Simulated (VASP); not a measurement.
# Si2Ni (Cm) in VASP: notebook

Runs on Si2Ni. Level: r2SCAN. Tasks: single point.

All numbers are computed with VASP 6.6.1; they aren't measurements. Logs are shortened: lines on timing, memory, paths and dates and some standing lists are left out, and cuts for length are marked.

## (1) The cell of the first run

It takes space group Cm (No. 8, monoclinic). Conventional cell: a = 6.621 Å, b = 3.823 Å, c = 3.823 Å, α = 90.00°, β = 125.26°, γ = 90.00°. Within 3.1 Å of Si (site symmetry m) lie 4 Ni at 2.34 Å and 6 Si at 2.68 to 2.73 Å. Si (site symmetry m) has 4 Ni at 2.31 to 2.37 Å and 6 Si at 2.68 to 2.73 Å within 3.1 Å. Ni (site symmetry m) has 8 Si at 2.31 to 2.37 Å within 3.1 Å.

## (2) Single point, r2SCAN, collinear spin, ferromagnetic start

Input file POSCAR:

```
Si2Ni
1.0
    0.0000000000      2.7030000000      2.7030000000
    2.7030000000      0.0000000000      2.7030000000
    2.7030000000      2.7030000000      0.0000000000
Si Ni
2 1
Direct
    0.2500000000      0.2500000000      0.2500000000
    0.7600000000      0.7500000000      0.7500000000
    0.0000000000      0.0000000000      0.0000000000
```

Input file INCAR.step1:

```
ALGO = Normal ; EDIFF = 1E-5
ENCUT = 660 ; GGA = PE
GGA_COMPAT = False ; ISMEAR = 1
ISPIN = 2 ; LASPH = True
LCHARG = False ; LMAXMIX = 4
LREAL = False ; LWAVE = True
MAGMOM = 0 0 1.5 ; NBANDS = 20
NELM = 200 ; PREC = Accurate
SIGMA = 0.1
```

Input file INCAR.step2:

```
ALGO = Normal ; EDIFF = 1E-6
ENCUT = 660 ; GGA_COMPAT = False
ISIF = 2 ; ISMEAR = 1
ISPIN = 2 ; ISTART = 1
LASPH = True ; LCHARG = False
LMAXMIX = 4 ; LMIXTAU = True
LORBIT = 11 ; LREAL = False
LWAVE = False ; MAGMOM = 0 0 1.5
METAGGA = R2SCAN ; NBANDS = 20
NELM = 200 ; PREC = Accurate
SIGMA = 0.1
```

Input file KPOINTS:

```
k-points
0
Gamma
  3 3 3
```

Potentials or basis: VASP PAW PBE potentials, release 64 (Si, Ni).

Command:

```sh
> cat potpaw_PBE.64/Si/POTCAR potpaw_PBE.64/Ni/POTCAR > POTCAR
> cp INCAR.step1 INCAR
> mpirun -np 1 vasp_std > vasp.out
> cp INCAR.step2 INCAR
> mpirun -np 1 vasp_std > vasp.out
```

OUTCAR:

```text
EDIFF = 1E-6
   ENCUT = 660
   ISIF = 2
   ISMEAR = 1
   ISPIN = 2
   ISTART = 1
   LASPH = True
   LORBIT = 11
   LREAL = False
   METAGGA = R2SCAN
   NELM = 200
   PREC = Accurate

 ion  position               nearest neighbor table
   1  0.250  0.250  0.250-   3 2.34   3 2.34   3 2.34   3 2.34   2 2.68   2 2.68   2 2.70   2 2.70
                             2 2.73   2 2.73
   2  0.760  0.750  0.750-   3 2.31   3 2.34   3 2.34   3 2.37   1 2.68   1 2.68   1 2.70   1 2.70
                             1 2.73   1 2.73
   3  0.000  0.000  0.000-   2 2.31   1 2.34   1 2.34   1 2.34   1 2.34   2 2.34   2 2.34   2 2.37

  LATTYP: Found a face centered cubic cell.
 ALAT       =     5.4060000000

  Lattice vectors:

 A1 = (   0.0000000000,   2.7030000000,   2.7030000000)
 A2 = (   2.7030000000,   0.0000000000,   2.7030000000)
 A3 = (   2.7030000000,   2.7030000000,   0.0000000000)

Analysis of symmetry for initial positions (statically):
=====================================================================
 Subroutine PRICEL returns:
 Original cell was already a primitive cell.

 Routine SETGRP: Setting up the symmetry group for a
 face centered cubic supercell.

 Subroutine GETGRP returns: Found  2 space group operations
 (whereof  2 operations were pure point group operations)
 out of a pool of 48 trial point group operations.

The static configuration has the point symmetry C_1h.

Analysis of symmetry for dynamics (positions and initial velocities):
=====================================================================
 Subroutine PRICEL returns:
 Original cell was already a primitive cell.

 Routine SETGRP: Setting up the symmetry group for a
 face centered cubic supercell.

 Subroutine GETGRP returns: Found  2 space group operations
 (whereof  2 operations were pure point group operations)
 out of a pool of 48 trial point group operations.

The dynamic configuration has the point symmetry C_1h.

Analysis of structural, dynamic, and magnetic symmetry:
=====================================================================
 Subroutine PRICEL returns:
 Original cell was already a primitive cell.

 Routine SETGRP: Setting up the symmetry group for a
 face centered cubic supercell.

 Subroutine GETGRP returns: Found  2 space group operations
 (whereof  2 operations were pure point group operations)
 out of a pool of 48 trial point group operations.

The overall configuration has the point symmetry C_1h.

[... 108 lines left out ...]
  Thomas-Fermi vector in A             =   2.393364
   LORBIT       =     11    0 simple, 1 ext, 2 COOP (PROOUT), +10 PAW based schemes
   METAGGA = R2SCAN    functional components
   LHFCALC =     F    Hartree Fock is set to
   AEXX    =    0.0000 exact exchange contribution
   IVDW    =     0    specifies the selected vdW correction
   LEPSILON=     F    determine dielectric tensor
   LRPA    =     F    only Hartree local field effects (RPA)
 spin polarized calculation
 Methfessel and Paxton  Order N= 1 SIGMA  =   0.10
  energy-cutoff  :      660.00
  volume of cell :       39.50
 maximum number of plane-waves:      1527
   NGX = 17   NGY = 17   NGZ = 17

 number of electron      18.0000004 magnetization      -0.2136309

 Free energy of the ion-electron system (eV)
  ---------------------------------------------------
  ext. energy  EPLUGINS =         0.00000000
  ---------------------------------------------------
  free energy    TOTEN  =       -30.24938079 eV

  energy without entropy =      -30.25085957  energy(sigma->0) =      -30.24987371

 E-fermi :   9.8383     XC(G=0): -12.3600

 val. band max:        9.7637844721   @ k =   0.0000   0.3333   0.3333
 cond. band min:      10.0868317514   @ k =   0.3333   0.3333   0.0000
 fundamental gap:      0.3230472793
 Fermi energy:         9.8382992475

 spin component 1

 k-point     1 :       0.0000    0.0000    0.0000
  band No.  band energies     occupation
      1      -4.1269      1.00000
      2       4.9030      1.00000
      3       4.9292      1.00000
      4       4.9619      1.00000
      5       6.5510      1.00000
      6       6.5525      1.00000
[... 206 lines left out ...]
      6       6.2743      1.00000
[... 12 lines left out ...]
     19      26.2419      0.00000
     20      26.9902      0.00000
 Fermi energy:         9.8382992475

 spin component 2

 k-point     1 :       0.0000    0.0000    0.0000
  band No.  band energies     occupation
      1      -4.1498      1.00000
      2       4.7066      1.00000
      3       4.7313      1.00000
      4       4.7625      1.00000
      5       6.4496      1.00000
      6       6.4511      1.00000
[... 219 lines left out ...]
     19      26.1908      0.00000
     20      26.9127      0.00000

------------------------ aborting loop because EDIFF is reached ----------------------------------------

  FORCE on cell =-STRESS in cart. coord.  units (eV):
  Direction    XX          YY          ZZ          XY          YZ          ZX
  --------------------------------------------------------------------------------------
  -------------------------------------------------------------------------------------
  Total       -0.9334893     -0.9208250     -0.9208250      0.1789334      0.0170363      0.1789331
  in kB      -37.8662042    -37.3524909    -37.3524909      7.2582817      0.6910619      7.2582705
  external PRESSURE =     -37.5237287 kB  Pullay stress =       0.0000000 kB

 VOLUME and BASIS-vectors are now :
 -----------------------------------------------------------------------------
  energy-cutoff  :      660.00
  volume of cell :       39.50
      direct lattice vectors                 reciprocal lattice vectors
     0.000000000  2.703000000  2.703000000    -0.184979652  0.184979652  0.184979652
     2.703000000  0.000000000  2.703000000     0.184979652 -0.184979652  0.184979652
     2.703000000  2.703000000  0.000000000     0.184979652  0.184979652 -0.184979652

 POSITION                                       TOTAL-FORCE (eV/Angst)
 -----------------------------------------------------------------------------------
      1.35150      1.35150      1.35150         0.003056      0.123494      0.123494
      4.05450      4.08153      4.08153        -0.016610     -0.282085     -0.282085
      0.00000      0.00000      0.00000         0.013554      0.158591      0.158591
 -----------------------------------------------------------------------------------
    total drift:                                0.000048      0.000168      0.000168

  FREE ENERGIE OF THE ION-ELECTRON SYSTEM (eV)
  ---------------------------------------------------
  free  energy   TOTEN  =       -30.2493807870 eV

  energy  without entropy=      -30.2508595656  energy(sigma->0) =      -30.24987371

 total charge

# of ion       s       p       d       tot
------------------------------------------
    1        0.698   0.885   0.000   1.583
    2        0.698   0.885   0.000   1.583
    3        0.560   0.896   8.400   9.856
--------------------------------------------------
tot          1.956   2.666   8.400  13.022

 magnetization (x)

# of ion       s       p       d       tot
------------------------------------------
    1       -0.027   0.002   0.000  -0.025
    2       -0.027   0.002   0.000  -0.025
    3        0.005   0.010  -0.180  -0.165
--------------------------------------------------
tot         -0.049   0.014  -0.180  -0.215
```

OSZICAR.step1:

```text
N       E                     dE             d eps       ncg     rms          rms(c)
DAV:   1     0.874538246592E+02    0.87454E+02   -0.83952E+03   800   0.107E+03
DAV:   2    -0.128680655523E+02   -0.10032E+03   -0.89806E+02   840   0.227E+02
DAV:   3    -0.190635663784E+02   -0.61955E+01   -0.60604E+01   948   0.568E+01
DAV:   4    -0.191667608824E+02   -0.10319E+00   -0.10296E+00   928   0.639E+00
DAV:   5    -0.191689122824E+02   -0.21514E-02   -0.21511E-02   944   0.105E+00    0.183E+01
DAV:   6    -0.243627313283E+02   -0.51938E+01   -0.28088E+01   916   0.124E+02    0.252E+01
DAV:   7    -0.171608262094E+02    0.72019E+01   -0.10320E+01  1032   0.754E+01    0.388E+00
DAV:   8    -0.171281085049E+02    0.32718E-01   -0.13181E+00  1096   0.173E+01    0.382E+00
DAV:   9    -0.170614214321E+02    0.66687E-01   -0.42161E-01   904   0.133E+01    0.183E+00
DAV:  10    -0.170316505091E+02    0.29771E-01   -0.41160E-02   996   0.472E+00    0.652E-01
DAV:  11    -0.170337808931E+02   -0.21304E-02   -0.52331E-03   916   0.518E-01    0.540E-01
DAV:  12    -0.170347964586E+02   -0.10156E-02   -0.59419E-04   996   0.367E-01    0.454E-01
DAV:  13    -0.170375236677E+02   -0.27272E-02   -0.36039E-03   972   0.105E+00    0.245E-01
DAV:  14    -0.170369075573E+02    0.61611E-03   -0.59090E-04  1108   0.350E-01    0.358E-01
DAV:  15    -0.170372950311E+02   -0.38747E-03   -0.11162E-04  1020   0.147E-01    0.182E-01
DAV:  16    -0.170373654453E+02   -0.70414E-04   -0.74222E-05   948   0.138E-01    0.607E-02
DAV:  17    -0.170373499136E+02    0.15532E-04   -0.36448E-05   940   0.104E-01    0.449E-02
DAV:  18    -0.170373563226E+02   -0.64090E-05   -0.17312E-05   756   0.561E-02
   1 F= -.17037356E+02 E0= -.17038796E+02  d E =0.431951E-02  mag=    -0.2589
```

It took 81 s on 1 thread of Intel Xeon (Emerald Rapids), shared host; peak memory 0.22 GiB.

Results:

```yaml
Free_energy: -30.2494 eV
Pressure: -3.8 GPa
Largest_force: 0.399 eV/Å
Net_moment: -0.21 μB per cell
Site_moments: Si -0.03; Ni -0.17 μB
Valence_electrons_inside_the_program's_atomic_spheres: Si 1.58; Ni 9.86
```

Forces on the atoms (eV/Å):
```
Si   0.003  0.123  0.123
Si  -0.017 -0.282 -0.282
Ni   0.014  0.159  0.159
```

Levels at points of the mesh, in eV from the Fermi level:
Spin up:
```
           k point  band 6  band 7  band 8  band 9  band 10  band 11  band 12  band 13
(0.00, 0.00, 0.00)   -3.29    0.77    2.36    2.36     2.37     2.78     2.89     3.00
```
Spin down:
```tsv
k point	band 6	band 7	band 8	band 9	band 10	band 11	band 12	band 13
(0.00, 0.00, 0.00)	-3.39	0.63	2.12	2.12	2.14	2.83	2.94	3.06
```

Caveat: the k points lie up to 0.67 Å⁻¹ apart; the PAW data sets were made with another functional, which shifts forces and pressure a little.

## (3) Single point, r2SCAN, collinear spin, ferromagnetic start

POSCAR: that of step 2 with these lines changed.

```diff
@@ -9,3 +9,3 @@
     0.2500000000      0.2500000000      0.2500000000
-    0.7600000000      0.7500000000      0.7500000000
+    0.7700000000      0.7500000000      0.7500000000
     0.0000000000      0.0000000000      0.0000000000
```

Input file INCAR.step1:

```
ALGO = Normal ; EDIFF = 1E-5
ENCUT = 660 ; GGA = PE
GGA_COMPAT = F ; ISMEAR = 1
ISPIN = 2 ; LASPH = T
LCHARG = F ; LMAXMIX = 4
LREAL = F ; LWAVE = T
MAGMOM = 0 0 1.5 ; NBANDS = 20
NELM = 200 ; PREC = Accurate
SIGMA = 0.1
```

Input file INCAR.step2:

```
ALGO = Normal ; EDIFF = 1E-6
ENCUT = 660 ; GGA_COMPAT = F
ISIF = 2 ; ISMEAR = 1
ISPIN = 2 ; ISTART = 1
LASPH = T ; LCHARG = T
LELF = T ; LMAXMIX = 4
LMIXTAU = T ; LORBIT = 11
LREAL = F ; LVHAR = T
LWAVE = F ; MAGMOM = 0 0 1.5
METAGGA = R2SCAN ; NBANDS = 20
NELM = 200 ; PREC = Accurate
SIGMA = 0.1
```

KPOINTS is that of step 2.

Potentials or basis: VASP PAW PBE potentials, release 64 (Si, Ni).

Command:

```sh
> cat potpaw_PBE.64/Si/POTCAR potpaw_PBE.64/Ni/POTCAR > POTCAR
> cp INCAR.step1 INCAR
> mpirun -np 1 vasp_std > vasp.out
> cp INCAR.step2 INCAR
> mpirun -np 1 vasp_std > vasp.out
```

It took 82 s on 1 thread of Intel Xeon (Emerald Rapids), shared host; peak memory 0.22 GiB.

Results (log left out):

| Item | Value |
| --- | --- |
| Free energy | -30.2267 eV |
| Pressure | -3.3 GPa |
| Largest force | 0.751 eV/Å |
| Net moment | 0.25 μB per cell |
| Site moments | Si +0.03; Ni +0.18 μB |
| Valence electrons inside the program's atomic spheres | Si 1.58; Ni 9.86 |

Forces in eV/Å, atoms in the order of the input:
```
Si  -0.007  0.214  0.214
Si  -0.049 -0.530 -0.530
Ni   0.055  0.317  0.317
```

Stress tensor (GPa, compression positive):
```
-3.40  1.57  1.57
 1.57 -3.23  0.09
 1.57  0.09 -3.23
```

Levels at points of the mesh, in eV from the Fermi level:
Spin up:
```
           k point  band 6  band 7  band 8  band 9  band 10  band 11  band 12  band 13
(0.00, 0.00, 0.00)   -3.40    0.60    2.07    2.09     2.12     2.69     2.92     3.13
```
Spin down:
| k point | band 7 | band 8 | band 9 | band 10 | band 11 | band 12 |
| --- | --- | --- | --- | --- | --- | --- |
| (0.00, 0.00, 0.00) | 0.76 | 2.34 | 2.34 | 2.35 | 2.65 | 2.87 |

Caveat: the k points lie up to 0.67 Å⁻¹ apart; the PAW data sets were made with another functional, which shifts forces and pressure a little.
